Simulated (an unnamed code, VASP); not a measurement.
# One calculation of Ca2BPb, two programs

```
CELL_PARAMETERS angstrom
4.10815 0.00000 0.00000
-2.05408 3.55776 0.00000
0.00000 0.00000 5.42316
ATOMIC_POSITIONS crystal
Ca 0.33333 0.66667 0.74889
Ca 0.33333 0.66667 0.25111
B 0.66667 0.33333 0.00000
Pb 0.00000 0.00000 0.00000
```

Alike in both runs: task relaxation of cell and atoms; functional PBE; k mesh 6 × 6 × 4; occupations gaussian, width 0.1 eV; no spin polarisation.

|  | VASP | unnamed code |
| --- | --- | --- |
| version | VASP 6.6.1 | unnamed code |
| potentials or method | VASP PAW PBE potentials, release 64 (Ca_sv, B, Pb_d), cutoff 600 eV | scalar-relativistic, plane waves, PAW |
| valence electrons in the cell | 37 | 37 |

The unnamed code gave:

- gap on the k mesh at the Fermi level, each at its own relaxed structure (eV): none
- relaxed volume (Å³/atom): 28.94
- relaxed cell length with the largest relative difference (Å): 8.223

Question: What did VASP give for the same quantities?

Answer: gap on the k mesh at the Fermi level, each at its own relaxed structure (eV): none; relaxed volume (Å³/atom): 28.63; relaxed cell length with the largest relative difference (Å): 8.181.

A gap of «none» marks a metal or a gap that the smearing closes.

Spin-orbit coupling is off throughout. Noted on VASP's run: the volume moved by over 15 %.

Run times:

- unnamed code: 78 s of wall time on 1 thread of an Arm Neoverse V1, started by `dft run input.yaml --threads 1 --pin off --max-ram 2560MiB --backend cpu --events-out ev --progress --plain --runs-dir out`.

Each run was timed once on a shared host, so it is rough. The unnamed code's time covers its whole relaxation, of 16 steps. The unnamed code was a development build.
